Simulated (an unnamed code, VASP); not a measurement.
Two plane-wave programs on Ta2H5

```
CELL_PARAMETERS angstrom
-2.51534 2.51534 2.71018
2.51534 -2.51534 2.71018
2.51534 2.51534 -2.71018
ATOMIC_POSITIONS crystal
Ta 0.98284 0.48284 0.50000
Ta 0.51716 0.01716 0.50000
H 0.18964 0.18964 0.37929
H 0.81036 0.81036 0.62071
H 0.81036 0.18964 0.00000
H 0.18964 0.81036 0.00000
H 0.00000 0.00000 0.00000
```

Alike in both runs: task relaxation of cell and atoms; functional PBE; k mesh 10 × 10 × 10; occupations gaussian, width 0.1 eV; no spin polarisation.

|  | VASP | unnamed code |
| --- | --- | --- |
| version | VASP 6.6.1 | unnamed code |
| potentials or method | VASP PAW PBE potentials, release 64 (Ta_pv, H) | scalar-relativistic, plane waves, PAW |
| plane-wave cutoff (eV) | 600 | 420 |
| valence electrons in the cell | 27 | 31 |

|  | VASP | unnamed code | unnamed code less VASP |
| --- | --- | --- | --- |
| gap on the k mesh at the Fermi level, each at its own relaxed structure (eV) | none | none | - |
| relaxed volume (Å³/atom) | 9.71 | 9.70 | -0.017 |
| relaxed length of the cell vector where the two differ most in proportion (Å) | 4.457 | 4.454 | -0.0028 |

A gap of «none» marks a metal or a gap that the smearing closes. VASP's potentials hold 27 valence electrons a cell and the unnamed code's 31, so a difference there can come from the potentials and not from the codes.

Spin-orbit coupling is off throughout.

Time and hardware:

|  | VASP | unnamed code |
| --- | --- | --- |
| wall time | not given | 118 s |
| run on | 1 core | 1 thread |
| processor | Intel Xeon Platinum 8488C (Sapphire Rapids) | Arm Neoverse V2 |
| launch command | `mpirun -np 1 vasp_std > vasp.out` | `dft run input.yaml --threads 1 --pin off --max-ram 2560MiB --backend cpu --events-out ev --progress --plain --runs-dir out` |

Each time is that of a single run on a shared host, so it is rough. The unnamed code's time covers its whole relaxation, of 7 steps. The unnamed code was a development build. These times show the scale of the cost.
